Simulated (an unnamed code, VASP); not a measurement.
**One calculation of ZnS, two programs**

File POSCAR:

```
ZnS
1.0
   -3.8109987816      0.0000000000      0.0000000000
   -1.9054993908     -3.3004217586      0.0000000000
    0.0000000000      0.0000000000     12.9680000000
Zn S
4 4
Direct
    0.3333333333      0.3333333333      0.8689046114
    0.3333333333      0.3333333333      0.3881828347
    0.6666666667      0.6666666667      0.1478219463
    0.6666666667      0.6666666667      0.6285437230
    0.3333333333      0.3333333333      0.0925389420
    0.3333333333      0.3333333333      0.5732607187
    0.6666666667      0.6666666667      0.3328998304
    0.6666666667      0.6666666667      0.8136216070
```

Contents of INCAR.step1:

```
PREC = Accurate
ENCUT = 520
ISMEAR = 0
SIGMA = 0.05
LREAL = F
LASPH = T
NELM = 60
NBANDS = 46
GGA = PE
ALGO = Normal
EDIFF = 1E-4
LWAVE = T
LCHARG = F
```

The input INCAR.step2:

```
PREC = Accurate
ENCUT = 520
EDIFF = 1E-6
ISMEAR = 0
SIGMA = 0.05
LREAL = F
LASPH = T
NELM = 60
ALGO = Normal
ISIF = 2
LWAVE = F
LCHARG = F
METAGGA = R2SCAN
LMIXTAU = T
NBANDS = 46
ISTART = 1
```

File KPOINTS:

```
Automatic mesh
0
Gamma
  7 7 2
```

Input for the unnamed code:

```yaml
crystal:
  lattice:
    - [-3.8109987816, 0.0, 0.0]
    - [-1.9054993908, -3.3004217586, 0.0]
    - [0.0, 0.0, 12.968]
  atoms:
    - { symbol: Zn, position: [0.3333333333, 0.3333333333, 0.8689046114] }
    - { symbol: Zn, position: [0.3333333333, 0.3333333333, 0.3881828347] }
    - { symbol: Zn, position: [0.6666666667, 0.6666666667, 0.1478219463] }
    - { symbol: Zn, position: [0.6666666667, 0.6666666667, 0.628543723] }
    - { symbol: S, position: [0.3333333333, 0.3333333333, 0.092538942] }
    - { symbol: S, position: [0.3333333333, 0.3333333333, 0.5732607187] }
    - { symbol: S, position: [0.6666666667, 0.6666666667, 0.3328998304] }
    - { symbol: S, position: [0.6666666667, 0.6666666667, 0.813621607] }
basis:
  ecutwfc: 500
kpoints:
  mp_grid: { grid: [7, 7, 2] }
hamiltonian:
  xc: r2scan
scf:
  occupations: { method: gaussian, width: 0.05 }
output:
  forces: true
  stress: true
  eigenvalues: true
```

Alike in both runs: task single point; functional r2SCAN; k mesh 7 × 7 × 2; occupations gaussian, width 0.05 eV; no spin polarisation.

```csv
,VASP,unnamed code
version,VASP 6.6.1,unnamed code
potentials or method,"VASP PAW PBE potentials, release 64 (Zn, S)","scalar-relativistic, plane waves, PAW"
plane-wave cutoff (eV),520,500
valence electrons in the cell,72,72
```

VASP gave:

| Property | Result |
| --- | --- |
| gap on the k mesh at the Fermi level (eV) | 2.06 |
| least direct gap on the mesh (eV) | 2.06 |
| pressure (GPa) | -1.1 |
| traceless stress, the component that is largest in VASP (GPa) | -2.53 |
| rms of the force components (eV/Å) | 0.286 |

Q: Which values does the unnamed code return?

A: gap on the k mesh at the Fermi level (eV): 2.06; least direct gap on the mesh (eV): 2.06; pressure (GPa): -1.1; traceless stress, the component that is largest in VASP (GPa): -2.51; rms of the force components (eV/Å): 0.288.

VASP's potentials were made for PBE, not for r2SCAN. Atom by atom the forces differ by 0.004 eV/Å (rms over components).

Run times:

- unnamed code: 5.7 s of wall time on 2 threads of an Intel Xeon 6975P-C (Granite Rapids), started by `dft run input.yaml --threads 2 --pin off --max-ram 5120MiB --backend cpu --events-out ev --progress --plain --runs-dir out`.

Each time is that of a single run on a shared host, so it is rough. A run may also have computed things that aren't shown. The unnamed code was a development build.
